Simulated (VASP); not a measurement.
# Zn36H2O37 in VASP: single point with PBE+D3(BJ)

Aim: the single point of Zn36H2O37 with PBE+D3(BJ).

Everything below comes from runs of VASP 6.6.1. Logs are shortened: lines on timing, memory, paths and dates and some standing lists are left out, and cuts for length are marked.

## (1) The cell of the first run

The cell holds a slab with vacuum, 75 atoms: a = 9.750 Å, b = 10.414 Å, c = 22.067 Å, α = 90.00°, β = 90.00°, γ = 90.00°.

## (2) Single point, PBE+D3(BJ)

INCAR

```
PREC     = Accurate       # precision mode
ENCUT    = 520            # plane-wave cutoff, eV
EDIFF    = 1E-6           # SCF threshold, eV
ISMEAR   = 0              # smearing method
SIGMA    = 0.03           # smearing width, eV
LREAL    = Auto         
LASPH    = T              # aspherical terms in the spheres
NELM     = 120            # most SCF steps
ALGO     = Normal         # electronic algorithm
ISIF     = 2              # what is computed and relaxed
LWAVE    = F              # write WAVECAR
LCHARG   = F              # write CHGCAR
GGA      = PE             # functional
IVDW     = 12             # dispersion correction
NBANDS   = 371            # bands
GGA_COMPAT= F            
NELMDL   = -8
```

KPOINTS

```
regular mesh
0
Gamma
  1 1 1
```

POSCAR

```
Zn36H2O37
1.0
    9.7500000000      0.0000000000      0.0000000000
    0.0000000000     10.4140000000      0.0000000000
    0.0000000000      0.0000000000     22.0673593120
Zn O H
36 37 2
Direct
    0.1666666700      0.0000000000      0.1132895000
    0.0000000000      0.2500000000      0.1558045100
   -0.0002505400      0.0019126900      0.2428888300
    0.1667231000      0.2519353500      0.2824639500
    0.1693896600      0.0003831800      0.3747353900
    0.0006759500      0.2710801900      0.3984693500
    0.1666666700      0.5000000000      0.1132895000
    0.0000000000      0.7500000000      0.1558045100
   -0.0000466700      0.5035725200      0.2426223500
    0.1691958200      0.7551123400      0.2838498000
    0.1640975700      0.5060661500      0.3712904500
    0.0006255600      0.7723931100      0.3969183500
    0.5000000000      0.0000000000      0.1132895000
    0.3333333300      0.2500000000      0.1558045100
    0.3334338900      0.0022114900      0.2426677600
    0.5001146800      0.2519904200      0.2824926300
    0.4971152800     -0.0000801800      0.3748467000
    0.3336102500      0.2717797100      0.3994630100
    0.5000000000      0.5000000000      0.1132895000
    0.3333333300      0.7500000000      0.1558045100
    0.3335264200      0.5032897200      0.2422138500
    0.4974365000      0.7547811400      0.2840677500
    0.5036926500      0.5055926300      0.3716604500
    0.3335250400      0.7627685700      0.4145943500
    0.8333333300      0.0000000000      0.1132895000
    0.6666666700      0.2500000000      0.1558045100
    0.6668094800      0.0018670100      0.2429457900
    0.8334752700      0.2545199500      0.2822630200
    0.8333378500      0.0026028400      0.3743654600
    0.6664470300      0.2699150500      0.3983484700
    0.8333333300      0.5000000000      0.1132895000
    0.6666666700      0.7500000000      0.1558045100
    0.6669549200      0.5033228500      0.2427340000
    0.8329713500      0.7527880100      0.2820910700
    0.8339322600      0.5030652800      0.3753462800
    0.6648577000      0.7717139800      0.3981012700
    0.1666666700      0.1885000000      0.1132895000
    0.0000000000      0.4385000000      0.1558045100
   -0.0001479800      0.1919000900      0.2429050000
    0.1672547500      0.4424012500      0.2844373900
    0.1683154100      0.1929216900      0.3708287300
    0.0022810300      0.4470509700      0.4138238000
    0.1666666700      0.6885000000      0.1132895000
    0.0000000000      0.9385000000      0.1558045100
    0.0014387400      0.6927956000      0.2431889300
    0.1667824800      0.9451101700      0.2848138000
    0.1683738100      0.6948679400      0.3702898900
    0.0003431200      0.9479204800      0.4132766500
    0.5000000000      0.1885000000      0.1132895000
    0.3333333300      0.4385000000      0.1558045100
    0.3334358300      0.1920551600      0.2427684700
    0.4995762600      0.4423814100      0.2845210600
    0.4984969700      0.1924368400      0.3707943700
    0.3334526200      0.4496320800      0.4138451600
    0.5000000000      0.6885000000      0.1132895000
    0.3333333300      0.9385000000      0.1558045100
    0.3333087900      0.6920336100      0.2425500800
    0.4998661600      0.9448171500      0.2848574600
    0.4976565200      0.6943921400      0.3704724200
    0.3330661000      0.9438304700      0.4144042700
    0.8333333300      0.1885000000      0.1132895000
    0.6666666700      0.4385000000      0.1558045100
    0.6670236900      0.1918857600      0.2429480500
    0.8336300800      0.4444002300      0.2851959600
    0.8339611600      0.1931684600      0.3701737200
    0.6658635700      0.4458696900      0.4131928700
    0.8333333300      0.6885000000      0.1132895000
    0.6666666700      0.9385000000      0.1558045100
    0.6648771100      0.6925624700      0.2431431300
    0.8333557500      0.9429999100      0.2848436700
    0.8327004300      0.6929286100      0.3703657700
    0.6664543900      0.9478788900      0.4131388900
    0.3389275100      0.6361575900      0.4864660500
    0.3349506800      0.5483644000      0.4631023200
    0.2601956800      0.6384764700      0.5133165200
```

Potentials or basis: VASP PAW PBE potentials, release 64 (Zn, O, H).

Run with:

```
> cat potpaw_PBE.64/Zn/POTCAR potpaw_PBE.64/O/POTCAR potpaw_PBE.64/H/POTCAR > POTCAR
> mpirun -np 1 vasp_gam > vasp.out
```

OUTCAR:

```text
PREC = Accurate
   ENCUT = 520
   EDIFF = 1E-6
   ISMEAR = 0
   LREAL = Auto
   LASPH = T
   NELM = 120
   ISIF = 2
   GGA = PE
   IVDW = 12
   NELMDL = -8
 IVDW          = 12

 ion  position               nearest neighbor table
   1  0.167  0.000  0.113-  37 1.96  56 1.98  44 1.98
   2  0.000  0.250  0.156-  38 1.96  37 1.98  61 1.98  39 2.02
   3  1.000  0.002  0.243-  46 1.96  70 1.97  39 1.98  44 2.03
   4  0.167  0.252  0.282-  51 1.95  39 1.95  40 1.98  41 2.04   6 3.04
   5  0.169  0.000  0.375-  60 1.91  48 1.93  41 2.01  46 2.07  12 2.93
   6  0.001  0.271  0.398-  42 1.86  65 1.92  41 1.93  35 2.96  11 2.98   4 3.04  28 3.04
   7  0.167  0.500  0.113-  43 1.96  50 1.98  38 1.98
   8  0.000  0.750  0.156-  44 1.96  43 1.98  67 1.98  45 2.02
   9  1.000  0.504  0.243-  45 1.97  64 1.97  40 1.98  38 2.03
  10  0.169  0.755  0.284-  57 1.96  45 1.98  46 1.98  47 2.01  12 2.99
  11  0.164  0.506  0.371-  42 1.94  47 1.97  54 1.99  40 2.03   6 2.98  18 3.01
  12  0.001  0.772  0.397-  48 1.86  47 1.92  71 1.93   5 2.93  29 2.94  10 2.99  34 3.02
  13  0.500  0.000  0.113-  49 1.96  56 1.98  68 1.98
  14  0.333  0.250  0.156-  50 1.96  37 1.98  49 1.98  51 2.01
  15  0.333  0.002  0.243-  58 1.96  46 1.96  51 1.98  56 2.03
  16  0.500  0.252  0.282-  51 1.95  63 1.95  52 1.98  53 2.04  30 3.03
  17  0.497  1.000  0.375-  60 1.91  72 1.93  53 2.01  58 2.07  36 2.93
[... 41 lines left out ...]
  59  0.498  0.694  0.370-  36 1.92  23 1.97  24 2.00  22 2.01
  60  0.333  0.944  0.414-  24 1.89   5 1.91  17 1.91
  61  0.833  0.188  0.113-  25 1.96  26 1.98   2 1.98
  62  0.667  0.438  0.156-  26 1.96  31 1.98  19 1.98  33 2.03
  63  0.667  0.192  0.243-  16 1.95  28 1.95  27 1.98  26 2.02
  64  0.834  0.444  0.285-   9 1.97  33 1.97  28 1.98  35 2.08
  65  0.834  0.193  0.370-   6 1.92  30 1.92  29 1.99  28 2.04
  66  0.666  0.446  0.413-  30 1.86  23 1.93  35 1.93
  67  0.833  0.688  0.113-  31 1.96  32 1.98   8 1.98
  68  0.667  0.938  0.156-  32 1.96  25 1.98  13 1.98  27 2.03
  69  0.665  0.693  0.243-  34 1.95  33 1.97  22 1.98  32 2.02
  70  0.833  0.943  0.285-   3 1.97  27 1.97  34 1.98  29 2.07
  71  0.833  0.693  0.370-  12 1.93  36 1.93  35 1.98  34 2.05
  72  0.666  0.948  0.413-  36 1.86  29 1.92  17 1.93
  73  0.339  0.636  0.486-  75 0.97  74 1.05  24 2.06
  74  0.335  0.548  0.463-  73 1.05
  75  0.260  0.638  0.513-  73 0.97

  LATTYP: Found a simple orthorhombic cell.
 ALAT       =     9.7500000000
 B/A-ratio  =     1.0681025641
 C/A-ratio  =     2.2633189038

  Lattice vectors:

 A1 = (   9.7500000000,   0.0000000000,   0.0000000000)
 A2 = (   0.0000000000,  10.4140000000,   0.0000000000)
 A3 = (   0.0000000000,   0.0000000000,  22.0673593120)

Analysis of symmetry for initial positions (statically):
[... 257 lines left out ...]
   PSTRESS=    0.0 pullay stress
   NELECT =     656.0000    total number of electrons
   NUPDOWN=      -1.0000    fix difference up-down
   EMIN   =  10.00;   EMAX   =-10.00  energy-range for DOS
   EFERMI =   0.00;   METHOD = LEGACY
   ISMEAR =     0;   SIGMA  =   0.03  broadening in eV -4-tet -1-fermi 0-gaus
   EFERMI_NEDOS =   21; number of points for ismear=-14 and -15
   IALGO  =     38    algorithm
   IMIX   =      4    mixing-type and parameters
     AMIX     =   0.40;   BMIX     =  1.00
     AMIX_MAG =   1.60;   BMIX_MAG =  1.00
  volume/ion in A,a.u.               =      29.88       201.61
  Fermi-wavevector in a.u.,A,eV,Ry     =   1.087056  2.054238 16.077879  1.181691
  Thomas-Fermi vector in A             =   2.223207
   LORBIT       =      0    0 simple, 1 ext, 2 COOP (PROOUT), +10 PAW based schemes
   GGA     = PE    functional components
   LHFCALC =     F    Hartree Fock is set to
   AEXX    =    0.0000 exact exchange contribution
   IVDW    =    12    specifies the selected vdW correction
   LEPSILON=     F    determine dielectric tensor
   LRPA    =     F    only Hartree local field effects (RPA)
 non-spin polarized calculation
 Gauss-broadening in eV      SIGMA  =   0.03
  energy-cutoff  :      520.00
  volume of cell :     2240.64
 maximum number of plane-waves:     30177
 NGX is ok and might be reduce to    80
   NGX = 37   NGY = 39   NGZ = 83

 number of electron     656.0000004 magnetization

 Free energy of the ion-electron system (eV)
  ---------------------------------------------------
  ext. energy  EPLUGINS =         0.00000000
  ---------------------------------------------------
  free energy    TOTEN  =      -322.53186789 eV

  energy without entropy =     -322.53186789  energy(sigma->0) =     -322.53186789

 E-fermi :  -2.4426     XC(G=0):  -4.8590

 val. band max:       -2.6049384933   @ k =   0.0000   0.0000   0.0000
 cond. band min:      -1.9106371886   @ k =   0.0000   0.0000   0.0000
 fundamental gap:      0.6943013047
 Fermi energy:        -2.4426369599

 k-point     1 :       0.0000    0.0000    0.0000
  band No.  band energies     occupation
      1     -23.1737      2.00000
      2     -20.9377      2.00000
      3     -20.7656      2.00000
      4     -20.6967      2.00000
      5     -20.6618      2.00000
      6     -20.6607      2.00000
[... 332 lines left out ...]
    339       1.1049      0.00000
    340       1.2334      0.00000
 [bands above 340 left out]

------------------------ aborting loop because EDIFF is reached ----------------------------------------

 Edisp (eV)  -12.45020

 E8    (eV) :    -4.8436

  FORCE on cell =-STRESS in cart. coord.  units (eV):
  Direction    XX          YY          ZZ          XY          YZ          ZX
  --------------------------------------------------------------------------------------
  -------------------------------------------------------------------------------------
  Total      17.08105     7.28038    -4.15114    -0.15148    -3.30220    -0.08156
  in kB      12.21385     5.20585    -2.96829    -0.10832    -2.36125    -0.05832
  external pressure =        4.82 kB  Pullay stress =        0.00 kB

 VOLUME and BASIS-vectors are now :
 -----------------------------------------------------------------------------
  energy-cutoff  :      520.00
  volume of cell :     2240.64
      direct lattice vectors                 reciprocal lattice vectors
     9.750000000  0.000000000  0.000000000     0.102564103  0.000000000  0.000000000
     0.000000000 10.414000000  0.000000000     0.000000000  0.096024582  0.000000000
     0.000000000  0.000000000 22.067359312     0.000000000  0.000000000  0.045315798

 POSITION                                       TOTAL-FORCE (eV/Angst)
 -----------------------------------------------------------------------------------
      1.62500      0.00000      2.50000        -0.001856      1.119114      1.086254
      0.00000      2.60350      3.43819         0.001377     -0.815697     -0.653410
      9.74756      0.01992      5.35992        -0.001715     -0.003459     -0.024771
      1.62555      2.62365      6.23323        -0.002227      0.003848      0.020395
      1.65155      0.00399      8.26942        -0.004573      0.009389     -0.028635
      0.00659      2.82303      8.79317        -0.000385     -0.045249      0.032430
[... 67 lines left out ...]
      3.26577      5.71067     10.21945         0.015593     -0.068881     -0.037471
      2.53691      6.64909     11.32754        -0.065905      0.021081      0.076845
 -----------------------------------------------------------------------------------
    total drift:                                0.002542      0.032718      0.036010

  FREE ENERGIE OF THE ION-ELECTRON SYSTEM (eV)
  ---------------------------------------------------
  free  energy   TOTEN  =      -334.9820671889 eV

  energy  without entropy=     -334.9820671889  energy(sigma->0) =     -334.98206719
```

Run time: 90 min. Hardware: 1 thread of Intel Xeon 8259CL, shared host; peak memory 1.8 GiB.

Results:

* Free energy: -334.9821 eV
* Largest force: 1.573 eV/Å
* Band gap on the k mesh: 0.69 eV
* Dispersion energy per atom: -0.166 eV

Forces on the atoms (eV/Å):
```
Zn  -0.002  1.119  1.086
Zn   0.001 -0.816 -0.653
Zn  -0.002 -0.003 -0.025
Zn  -0.002  0.004  0.020
Zn  -0.005  0.009 -0.029
Zn   0.000 -0.045  0.032
Zn  -0.003  1.153  1.067
Zn   0.026 -0.803 -0.602
Zn   0.002 -0.009 -0.021
Zn  -0.004 -0.005  0.011
Zn   0.008  0.000 -0.017
Zn  -0.002 -0.044  0.029
Zn   0.002  1.118  1.086
Zn   0.000 -0.811 -0.669
Zn   0.001 -0.002 -0.026
Zn   0.002  0.002  0.021
Zn   0.004  0.009 -0.029
Zn   0.002 -0.037  0.037
Zn   0.004  1.155  1.068
Zn   0.003 -0.795 -0.647
Zn   0.002 -0.007 -0.020
Zn   0.002 -0.005  0.014
Zn  -0.012  0.001 -0.015
Zn   0.006 -0.047  0.039
Zn  -0.001  1.121  1.087
Zn  -0.001 -0.816 -0.649
Zn   0.000 -0.002 -0.026
Zn   0.000  0.000  0.020
Zn   0.001  0.008 -0.029
Zn  -0.002 -0.047  0.033
Zn  -0.002  1.139  1.076
Zn  -0.030 -0.805 -0.600
Zn  -0.003 -0.009 -0.022
Zn   0.001  0.000  0.020
Zn   0.001  0.001 -0.024
Zn   0.001 -0.044  0.032
O    0.000 -0.505  0.088
O    0.000  0.194 -0.582
O   -0.001  0.000 -0.013
O    0.004  0.001  0.016
O   -0.002 -0.036 -0.011
O    0.010  0.069  0.089
O   -0.009 -0.540  0.064
O   -0.005  0.198 -0.619
O    0.008  0.007 -0.009
O   -0.001  0.014  0.032
O    0.031 -0.010 -0.004
O    0.001  0.075  0.083
O    0.003 -0.506  0.088
O    0.001  0.174 -0.637
O   -0.003 -0.001 -0.017
O   -0.002  0.002  0.025
O    0.000 -0.040 -0.017
O    0.005  0.078  0.081
O    0.006 -0.541  0.061
O    0.000  0.200 -0.639
O   -0.004  0.005 -0.018
O    0.002  0.011  0.033
O   -0.033 -0.012 -0.009
O   -0.004  0.055  0.070
O    0.000 -0.505  0.088
O    0.003  0.193 -0.579
O    0.003 -0.003 -0.019
O   -0.001  0.012  0.034
O   -0.004 -0.034 -0.019
O    0.002  0.064  0.086
O    0.000 -0.532  0.092
O    0.004  0.201 -0.617
O   -0.007  0.007 -0.009
O    0.000  0.008  0.033
O   -0.003 -0.028 -0.012
O    0.002  0.070  0.085
O    0.042  0.017 -0.032
H    0.016 -0.069 -0.037
H   -0.066  0.021  0.077
```

Caveat: the k points lie up to 0.64 Å⁻¹ apart; there is no dipole correction, which matters where the two faces differ; semilocal functionals underestimate gaps, and a narrow one can read as zero.
